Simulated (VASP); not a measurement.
# Tl (P6_3/mmc) in VASP: single point with PBEsol+D3(BJ)

Aim: the single point of Tl with PBEsol+D3(BJ).

All numbers are computed with VASP 6.6.1; they aren't measurements. Logs are shortened: lines on timing, memory, paths and dates and some standing lists are left out, and cuts for length are marked.

## Step 1: The cell of the first run

Symmetry: P6_3/mmc, No. 194, hexagonal system. Conventional cell: a = 3.429 Å, b = 3.429 Å, c = 5.316 Å, α = 90.00°, β = 90.00°, γ = 120.00°. Within 4.4 Å of Tl (site symmetry -6m2) lie 12 Tl at 3.31 to 3.43 Å.

## Step 2: Single point, PBEsol+D3(BJ)

File INCAR:

```
SYSTEM = Tl
PREC = Accurate
ENCUT = 500
EDIFF = 1E-6
ISMEAR = 0
SIGMA = 0.05
LREAL = .False.
LASPH = .True.
NELM = 120
ALGO = Normal
ISIF = 2
LWAVE = .False.
LCHARG = .False.
GGA = PS
IVDW = 12
NBANDS = 20
GGA_COMPAT = .False.
```

File KPOINTS:

```
Automatic mesh
0
Gamma
  6 6 3
  0 0 0
```

File POSCAR:

```
Tl
1.0
    3.4294812439      0.0000000000      0.0000000000
   -1.7147406219      2.9700178790      0.0000000000
    0.0000000000      0.0000000000      5.3157408660
Tl
2
Direct
    0.3333333333      0.6666666667      0.2500000000
    0.6666666667      0.3333333333      0.7500000000
```

Potentials or basis: VASP PAW PBE potentials, release 64 (Tl_d).

Command:

```bash
$ cat potpaw_PBE.64/Tl_d/POTCAR > POTCAR
$ mpirun -np 1 vasp_std > vasp.out
```

OUTCAR:

```text
SYSTEM = Tl
   PREC = Accurate
   ENCUT = 500
   EDIFF = 1E-6
   ISMEAR = 0
   LREAL = .False.
   LASPH = .True.
   NELM = 120
   ISIF = 2
   GGA = PS
   IVDW = 12
 IVDW          = 12

 ion  position               nearest neighbor table
   1  0.333  0.667  0.250-   2 3.31   2 3.31   2 3.31   2 3.31   2 3.31   2 3.31
   2  0.667  0.333  0.750-   1 3.31   1 3.31   1 3.31   1 3.31   1 3.31   1 3.31

  LATTYP: Found a hexagonal cell.
 ALAT       =     3.4294812439
 C/A-ratio  =     1.5500131034

  Lattice vectors:

 A1 = (   3.4294812439,   0.0000000000,   0.0000000000)
 A2 = (  -1.7147406219,   2.9700178790,   0.0000000000)
 A3 = (   0.0000000000,   0.0000000000,   5.3157408660)

Analysis of symmetry for initial positions (statically):
=====================================================================
 Subroutine PRICEL returns:
 Original cell was already a primitive cell.

 Routine SETGRP: Setting up the symmetry group for a
 hexagonal supercell.

 Subroutine GETGRP returns: Found 24 space group operations
 (whereof 12 operations were pure point group operations)
 out of a pool of 24 trial point group operations.

The static configuration has the point symmetry D_3d.
 The point group associated with its full space group is D_6h.

Analysis of symmetry for dynamics (positions and initial velocities):
=====================================================================
 Subroutine PRICEL returns:
 Original cell was already a primitive cell.

 Routine SETGRP: Setting up the symmetry group for a
 hexagonal supercell.

 Subroutine GETGRP returns: Found 24 space group operations
 (whereof 12 operations were pure point group operations)
 out of a pool of 24 trial point group operations.

The dynamic configuration has the point symmetry D_3d.
 The point group associated with its full space group is D_6h.

 Subroutine INISYM returns: Found 24 space group operations
 (whereof 12 operations are pure point group operations),
 and found     1 'primitive' translations

----------------------------------------------------------------------------------------

                                     Primitive cell

  volume of cell :      54.1441

  direct lattice vectors                    reciprocal lattice vectors
     3.429481244  0.000000000  0.000000000     0.291589290  0.168349155  0.000000000
    -1.714740622  2.970017879  0.000000000     0.000000000  0.336698310  0.000000000
     0.000000000  0.000000000  5.315740866     0.000000000  0.000000000  0.188120532

[... 70 lines left out ...]
   ENCUT  =  500.0 eV  36.75 Ry    6.06 a.u.   6.25  6.25  9.69*2*pi/ulx,y,z
   NELM   =    120;   NELMIN=  2; NELMDL= -5     # of ELM steps
   EDIFF  = 0.1E-05   stopping-criterion for ELM
   LREAL  =      F    real-space projection
   EDIFFG = 0.1E-04   stopping-criterion for IOM
   NSW    =      0    number of steps for IOM
   IBRION =     -1    ionic relax: 0-MD 1-quasi-New 2-CG
   NFREE  =      0    steps in history (QN), initial steepest desc. (CG)
   ISIF   =      2    stress and relaxation
   ISYM   =      2    0-nonsym 1-usesym 2-fastsym
   POTIM  = 0.5000    time-step for ionic-motion
   TEBEG  =    0.0;   TEEND  =   0.0 temperature during run
   PSTRESS=    0.0 pullay stress
   NELECT =      26.0000    total number of electrons
   NUPDOWN=      -1.0000    fix difference up-down
   EMIN   =  10.00;   EMAX   =-10.00  energy-range for DOS
   EFERMI =   0.00;   METHOD = LEGACY
   ISMEAR =     0;   SIGMA  =   0.05  broadening in eV -4-tet -1-fermi 0-gaus
   EFERMI_NEDOS =   21; number of points for ismear=-14 and -15
   IALGO  =     38    algorithm
   IMIX   =      4    mixing-type and parameters
     AMIX     =   0.40;   BMIX     =  1.00
     AMIX_MAG =   1.60;   BMIX_MAG =  1.00
  volume/ion in A,a.u.               =      27.07       182.69
  Fermi-wavevector in a.u.,A,eV,Ry     =   1.281983  2.422596 22.360900  1.643480
  Thomas-Fermi vector in A             =   2.414321
   LORBIT       =      0    0 simple, 1 ext, 2 COOP (PROOUT), +10 PAW based schemes
   GGA     = PS    functional components
   LHFCALC =     F    Hartree Fock is set to
   AEXX    =    0.0000 exact exchange contribution
   IVDW    =    12    specifies the selected vdW correction
   LEPSILON=     F    determine dielectric tensor
   LRPA    =     F    only Hartree local field effects (RPA)
 non-spin polarized calculation
 Gauss-broadening in eV      SIGMA  =   0.05
  energy-cutoff  :      500.00
  volume of cell :       54.14
 maximum number of plane-waves:      1411
 NGX is ok and might be reduce to    28

 number of electron      26.0000010 magnetization

 Free energy of the ion-electron system (eV)
  ---------------------------------------------------
  ext. energy  EPLUGINS =         0.00000000
  ---------------------------------------------------
  free energy    TOTEN  =        -5.20910999 eV

  energy without entropy =       -5.20410545  energy(sigma->0) =       -5.20660772

 E-fermi :   6.8490     XC(G=0): -10.6445

 val. band max:        6.7358825432   @ k =   0.3333   0.0000   0.0000
 cond. band min:       6.8728639231   @ k =   0.3333   0.1667   0.3333
 fundamental gap:      0.1369813799
 Fermi energy:         6.8490361872

 k-point     1 :       0.0000    0.0000    0.0000
  band No.  band energies     occupation
      1      -4.9123      2.00000
      2      -4.5866      2.00000
      3      -4.5864      2.00000
      4      -4.5864      2.00000
      5      -4.5162      2.00000
      6      -4.5162      2.00000
[... 311 lines left out ...]
     19      16.3064      0.00000
     20      20.8874      0.00000

------------------------ aborting loop because EDIFF is reached ----------------------------------------

 Edisp (eV)   -0.81163

 E8    (eV) :    -0.6052

  FORCE on cell =-STRESS in cart. coord.  units (eV):
  Direction    XX          YY          ZZ          XY          YZ          ZX
  --------------------------------------------------------------------------------------
  -------------------------------------------------------------------------------------
  Total      -0.10997    -0.10997    -0.10795    -0.00000     0.00000     0.00000
  in kB      -3.25407    -3.25407    -3.19424    -0.00000     0.00000     0.00000
  external pressure =       -3.23 kB  Pullay stress =        0.00 kB

 VOLUME and BASIS-vectors are now :
 -----------------------------------------------------------------------------
  energy-cutoff  :      500.00
  volume of cell :       54.14
      direct lattice vectors                 reciprocal lattice vectors
     3.429481244  0.000000000  0.000000000     0.291589290  0.168349155  0.000000000
    -1.714740622  2.970017879  0.000000000     0.000000000  0.336698310  0.000000000
     0.000000000  0.000000000  5.315740866     0.000000000  0.000000000  0.188120532

 POSITION                                       TOTAL-FORCE (eV/Angst)
 -----------------------------------------------------------------------------------
     -0.00000      1.98001      1.32894        -0.000000      0.000000      0.000000
      1.71474      0.99001      3.98681         0.000000      0.000000      0.000000
 -----------------------------------------------------------------------------------
    total drift:                               -0.000000      0.000000     -0.000000

  FREE ENERGIE OF THE ION-ELECTRON SYSTEM (eV)
  ---------------------------------------------------
  free  energy   TOTEN  =        -6.0207391221 eV

  energy  without entropy=       -6.0157345765  energy(sigma->0) =       -6.01823685
```

stdout:

```text
POSCAR found type information on POSCAR Tl
 POSCAR found :  1 types and       2 ions
 scaLAPACK will be used
 -----------------------------------------------------------------------------
|                                                                             |
|                                                                             |
|     You enforced a specific xc type in the INCAR file but a different       |
|     I HOPE YOU KNOW WHAT YOU ARE DOING!                                     |
|                                                                             |
 -----------------------------------------------------------------------------

 LDA part: xc-table for (Slater+PW92), standard interpolation
 POSCAR, INCAR and KPOINTS ok, starting setup
 FFT: planning ... GRIDC
 FFT: planning ... GRID_SOFT
 FFT: planning ... GRID
 WAVECAR not read
 entering main loop
```

Run time: 14 s. Hardware: 1 thread of Intel Xeon 8481C, shared host; peak memory 0.18 GiB.

Results:

- Free energy: -6.0207 eV
- Pressure: -0.3 GPa
- Band gap on the k mesh: zero (bands 13 and 14 overlap by 2.88 eV)
- Dispersion energy per atom: -0.406 eV

Caveat: the k points lie up to 0.39 Å⁻¹ apart, too coarse for converged energies and pressures of a metal; three body term missing; the PAW data sets were made with another functional, which shifts forces and pressure a little; spin-orbit coupling is left out, which moves the levels of the heavy elements.

The gap in the log of VASP goes by the Fermi energy; the results here count the filled bands.